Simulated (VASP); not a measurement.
# BaO (Fm-3m) in VASP: vibrations by perturbation theory with LDA

Aim: the vibrations by perturbation theory of BaO with LDA.

Program: VASP 6.6.1. These are calculated values, not measurements. Logs are shortened: lines on timing, memory, paths and dates and some standing lists are left out, and cuts for length are marked.

### 1 The cell of the first run

The structure is cubic, space group Fm-3m (No. 225). Conventional cell: a = 5.544 Å, b = 5.544 Å, c = 5.544 Å, α = 90.00°, β = 90.00°, γ = 90.00°. Ba (site symmetry m-3m) has 6 O at 2.77 Å within 3.7 Å. Within 3.7 Å of O (site symmetry m-3m) lie 6 Ba at 2.77 Å.

### 2 Vibrations by perturbation theory, LDA

INCAR reads:

```
ALGO = Normal ; EDIFF = 1E-8
ENCUT = 600 ; GGA_COMPAT = F
IBRION = 8 ; ISIF = 2
ISMEAR = 0 ; LASPH = T
LCHARG = F ; LEPSILON = T
LREAL = F ; LWAVE = F
NBANDS = 15 ; NELM = 120
NSW = 1 ; PREC = Accurate
SIGMA = 0.01
```

KPOINTS reads:

```
k-points
0
Gamma
  8 8 8
```

POSCAR reads:

```
BaO
1.0
    0.0000000000      2.7718419904      2.7718419904
    2.7718419904      0.0000000000      2.7718419904
    2.7718419904      2.7718419904      0.0000000000
Ba O
1 1
Direct
    0.0000000000      0.0000000000      0.0000000000
    0.5000000000      0.5000000000      0.5000000000
```

Potentials or basis: VASP PAW LDA potentials, release 64 (Ba_sv, O).

Run with:

```bash
$ cat potpaw_LDA.64/Ba_sv/POTCAR potpaw_LDA.64/O/POTCAR > POTCAR
$ mpirun -np 1 vasp_std > vasp.out
```

OUTCAR:

```text
EDIFF = 1E-8
   ENCUT = 600
   IBRION = 8
   ISIF = 2
   ISMEAR = 0
   LASPH = T
   LEPSILON = T
   LREAL = F
   NELM = 120
   NSW = 1
   PREC = Accurate

 ion  position               nearest neighbor table
   1  0.000  0.000  0.000-   2 2.77   2 2.77   2 2.77   2 2.77   2 2.77   2 2.77
   2  0.500  0.500  0.500-   1 2.77   1 2.77   1 2.77   1 2.77   1 2.77   1 2.77

  LATTYP: Found a face centered cubic cell.
 ALAT       =     5.5436839808

  Lattice vectors:

 A1 = (   0.0000000000,   2.7718419904,   2.7718419904)
 A2 = (   2.7718419904,   0.0000000000,   2.7718419904)
 A3 = (   2.7718419904,   2.7718419904,   0.0000000000)

Analysis of symmetry for initial positions (statically):
=====================================================================
 Subroutine PRICEL returns:
 Original cell was already a primitive cell.

 Routine SETGRP: Setting up the symmetry group for a
 face centered cubic supercell.

 Subroutine GETGRP returns: Found 48 space group operations
 (whereof 48 operations were pure point group operations)
 out of a pool of 48 trial point group operations.

The static configuration has the point symmetry O_h .

Analysis of symmetry for dynamics (positions and initial velocities):
=====================================================================
 Subroutine PRICEL returns:
 Original cell was already a primitive cell.

 Routine SETGRP: Setting up the symmetry group for a
 face centered cubic supercell.

 Subroutine GETGRP returns: Found 48 space group operations
 (whereof 48 operations were pure point group operations)
 out of a pool of 48 trial point group operations.

The dynamic configuration has the point symmetry O_h .

 Subroutine INISYM returns: Found 48 space group operations
 (whereof 48 operations are pure point group operations),
 and found     1 'primitive' translations

----------------------------------------------------------------------------------------

                                     Primitive cell

  volume of cell :      42.5927

  direct lattice vectors                    reciprocal lattice vectors
     0.000000000  2.771841990  2.771841990    -0.180385463  0.180385463  0.180385463
     2.771841990  0.000000000  2.771841990     0.180385463 -0.180385463  0.180385463
     2.771841990  2.771841990  0.000000000     0.180385463  0.180385463 -0.180385463

  length of vectors
     3.919976536  3.919976536  3.919976536     0.312436786  0.312436786  0.312436786

  position of ions in fractional coordinates (direct lattice)
     0.000000000  0.000000000  0.000000000
     0.500000000  0.500000000  0.500000000

  ion indices of the primitive-cell ions
   primitive index   ion index
                 1           1
                 2           2

----------------------------------------------------------------------------------------

 KPOINTS: k-points

Automatic generation of k-mesh.
 Grid dimensions read from file:
 generate k-points for:    8    8    8

 Generating k-lattice:

  Cartesian coordinates                     Fractional coordinates (reciprocal lattice)
    -0.022548183  0.022548183  0.022548183     0.125000000  0.000000000  0.000000000
     0.022548183 -0.022548183  0.022548183     0.000000000  0.125000000  0.000000000
     0.022548183  0.022548183 -0.022548183     0.000000000  0.000000000  0.125000000

  Length of vectors
     0.039054598  0.039054598  0.039054598

  Shift w.r.t. Gamma in fractional coordinates (k-lattice)
[... 540 lines left out ...]
  in kB      -27.8241285    -27.8241285    -27.8241285      0.0000000      0.0000000      0.0000000
  external PRESSURE =     -27.8241285 kB  Pullay stress =       0.0000000 kB

 VOLUME and BASIS-vectors are now :
 -----------------------------------------------------------------------------
  energy-cutoff  :      600.00
  volume of cell :       42.59
      direct lattice vectors                 reciprocal lattice vectors
     0.000000000  2.771841990  2.771841990    -0.180385463  0.180385463  0.180385463
     2.771841990  0.000000000  2.771841990     0.180385463 -0.180385463  0.180385463
     2.771841990  2.771841990  0.000000000     0.180385463  0.180385463 -0.180385463

 POSITION                                       TOTAL-FORCE (eV/Angst)
 -----------------------------------------------------------------------------------
      0.00000      0.00000      0.00000         0.000000      0.000000      0.000000
      2.77184      2.77184      2.77184        -0.000000     -0.000000     -0.000000
 -----------------------------------------------------------------------------------
    total drift:                                0.000000     -0.000000      0.000000

  FREE ENERGIE OF THE ION-ELECTRON SYSTEM (eV)
  ---------------------------------------------------
  free  energy   TOTEN  =       -13.1006771111 eV

  energy  without entropy=      -13.1006771111  energy(sigma->0) =      -13.10067711

 HEAD OF MICROSCOPIC STATIC DIELECTRIC TENSOR (INDEPENDENT PARTICLE, excluding Hartree and local field effects)
 ------------------------------------------------------
           4.638690     0.000000    -0.000000
          -0.000000     4.638690     0.000000
           0.000000     0.000000     4.638690
 ------------------------------------------------------

 Free energy of the ion-electron system (eV)
  ---------------------------------------------------
  ---------------------------------------------------
  free energy    TOTEN  =        -0.42094322 eV

  energy without entropy =       -0.42094322

------------------------ aborting loop because EDIFF is reached ----------------------------------------

--------------------------------------- Ionic step        2  -------------------------------------------

------------------------ aborting loop because EDIFF is reached ----------------------------------------

--------------------------------------- Ionic step        3  -------------------------------------------

------------------------ aborting loop because EDIFF is reached ----------------------------------------

 PIEZOELECTRIC TENSOR FIELD DIRECTION 3  (e Angst)
 -----------------------------------------------------------------------------
     0.00018  0.00000  0.00000           ( -0.00001  0.00000 -0.00000)
     0.00000  0.00018 -0.00000           (  0.00000 -0.00001  0.00000)
     0.00000 -0.00000 -0.00091           ( -0.00000  0.00000 -0.00001)

 PIEZOELECTRIC TENSOR FIELD DIRECTION 3  (C/m^2)
 -----------------------------------------------------------------------------
     0.00007  0.00000  0.00000
     0.00000  0.00007 -0.00000
     0.00000 -0.00000 -0.00034

--------------------------------------- Ionic step        4  -------------------------------------------

------------------------ aborting loop because EDIFF is reached ----------------------------------------

[... ionic steps 5 to 6 ...]

--------------------------------------- Ionic step        7  -------------------------------------------

 Free energy of the ion-electron system (eV)
  ---------------------------------------------------
  ---------------------------------------------------
  free energy    TOTEN  =        -0.36062273 eV

  energy without entropy =       -0.36062273

------------------------ aborting loop because EDIFF is reached ----------------------------------------

 INTERNAL STRAIN TENSOR  FOR ION    2  DIRECTION 1   (eV/Angst):
 -----------------------------------------------------------------------------
    -0.01877 -0.00000  0.00000
    -0.00000  0.00054 -0.00000
     0.00000 -0.00000  0.00054

 MACROSCOPIC STATIC DIELECTRIC TENSOR (including local field effects in DFT)
 ------------------------------------------------------
           4.354976     0.000000     0.000000
           0.000000     4.354976    -0.000000
           0.000000     0.000000     4.354976
 ------------------------------------------------------

 PIEZOELECTRIC TENSOR (including local field effects)  for field in x, y, z        (e  Angst)
          XX          YY          ZZ          XY          YZ          ZX
  --------------------------------------------------------------------------------
  x     0.00000     0.00000     0.00000     0.00000     0.00000     0.00000
  y     0.00000     0.00000     0.00000     0.00000     0.00000     0.00000
  z     0.00000     0.00000     0.00000     0.00000     0.00000     0.00000

 PIEZOELECTRIC TENSOR (including local field effects)  for field in x, y, z        (C/m^2)
          XX          YY          ZZ          XY          YZ          ZX
  --------------------------------------------------------------------------------
  x     0.00000     0.00000     0.00000     0.00000     0.00000     0.00000
  y     0.00000     0.00000     0.00000     0.00000     0.00000     0.00000
  z     0.00000     0.00000     0.00000     0.00000     0.00000     0.00000

 BORN EFFECTIVE CHARGES (including local field effects) (in |e|, cummulative output)
 ---------------------------------------------------------------------------------
 ion    1
    1     2.75860    -0.00000    -0.00000
    2     0.00000     2.75860     0.00000
    3    -0.00000     0.00000     2.75860
 ion    2
    1    -2.75860     0.00000     0.00000
    2    -0.00000    -2.75860    -0.00000
    3     0.00000    -0.00000    -2.75860

 INTERNAL STRAIN TENSOR FOR ION    2 for displacements in x,y,z  (eV/Angst):
          X           Y           Z          XY          YZ          ZX
  --------------------------------------------------------------------------------
  x     0.00000     0.00000     0.00000     0.00000     0.00000     0.00000
  y     0.00000     0.00000     0.00000     0.00000     0.00000     0.00000
  z     0.00000     0.00000     0.00000     0.00000     0.00000     0.00000

 SECOND DERIVATIVES (NOT SYMMETRIZED)
 ------------------------------------
               1X          1Y          1Z          2X          2Y          2Z
  1X    -0.407126    0.000000    0.000000    0.407126    0.000000    0.000000
  1Y     0.000000   -0.407126    0.000000    0.000000    0.407126    0.000000
  1Z     0.000000    0.000000   -0.407126    0.000000    0.000000    0.407126
  2X     0.416747    0.000000    0.000000   -0.416747    0.000000    0.000000
  2Y     0.000000    0.416747    0.000000    0.000000   -0.416747    0.000000
  2Z     0.000000    0.000000    0.416747    0.000000    0.000000   -0.416747

 Eigenvectors and eigenvalues of the dynamical matrix
 ----------------------------------------------------

   1 f  =    2.662793 THz    16.730819 2PiTHz   88.821201 cm-1    11.012420 meV
             X         Y         Z           dx          dy          dz
      0.000000  0.000000  0.000000    -0.310973   -0.074127    0.000000
      2.771842  2.771842  2.771842     0.921699    0.219707   -0.000000
[... 21 lines left out ...]
   6 f/i=    0.009419 THz     0.059180 2PiTHz    0.314179 cm-1     0.038953 meV
             X         Y         Z           dx          dy          dz
      0.000000  0.000000  0.000000     0.945973    0.049992    0.020910
      2.771842  2.771842  2.771842     0.319163    0.016867    0.007055

--------------------------------------------------------------------------------------------------------

 MACROSCOPIC STATIC DIELECTRIC TENSOR IONIC CONTRIBUTION
 ------------------------------------------------------
          78.478201    -0.000000    -0.000000
          -0.000000    78.478201     0.000000
          -0.000000     0.000000    78.478201
 ------------------------------------------------------

 ELASTIC MODULI CONTR FROM IONIC RELAXATION (kBar)
 Direction    XX          YY          ZZ          XY          YZ          ZX
 --------------------------------------------------------------------------------
 XX           0.0000      0.0000      0.0000      0.0000      0.0000      0.0000
 YY           0.0000      0.0000      0.0000      0.0000      0.0000      0.0000
 ZZ           0.0000      0.0000      0.0000      0.0000      0.0000      0.0000
 XY           0.0000      0.0000      0.0000      0.0000      0.0000      0.0000
 YZ           0.0000      0.0000      0.0000      0.0000      0.0000      0.0000
 ZX           0.0000      0.0000      0.0000      0.0000      0.0000      0.0000
 --------------------------------------------------------------------------------

 PIEZOELECTRIC TENSOR IONIC CONTR  for field in x, y, z        (C/m^2)
          XX          YY          ZZ          XY          YZ          ZX
  --------------------------------------------------------------------------------
  x     0.00000     0.00000     0.00000     0.00000     0.00000     0.00000
  y     0.00000     0.00000     0.00000     0.00000     0.00000     0.00000
  z     0.00000     0.00000     0.00000     0.00000     0.00000     0.00000
```

Run time: 3.4 min. Hardware: 1 thread of Intel Xeon Platinum 8375C at 2.90GHz (Ice Lake), shared host; peak memory 0.27 GiB.

Results:

| Item | Value |
| --- | --- |
| Electronic dielectric tensor (diagonal) | 4.35 |
| Born charges (mean of the diagonal) | Ba +2.76; O -2.76 e |
| Highest phonon frequency at Γ, LO-TO splitting left out | 89 cm⁻¹ |

Phonon frequencies in cm⁻¹ (negative: imaginary):
| q point | frequencies |
| --- | --- |
| (0.000, 0.000, 0.000) | 0 0 0 89 89 89 |

Electronic dielectric tensor:
```
4.35 0.00 0.00
0.00 4.35 0.00
0.00 0.00 4.35
```

Born effective charge tensors (e):
atom 1, Ba
```
2.76 0.00 0.00
0.00 2.76 0.00
0.00 0.00 2.76
```
atom 2, O
```
-2.76  0.00  0.00
 0.00 -2.76  0.00
 0.00  0.00 -2.76
```

Caveat: the cell stands under pressure or tension, which shifts response properties; spin-orbit coupling is left out, which moves the levels of the heavy elements.
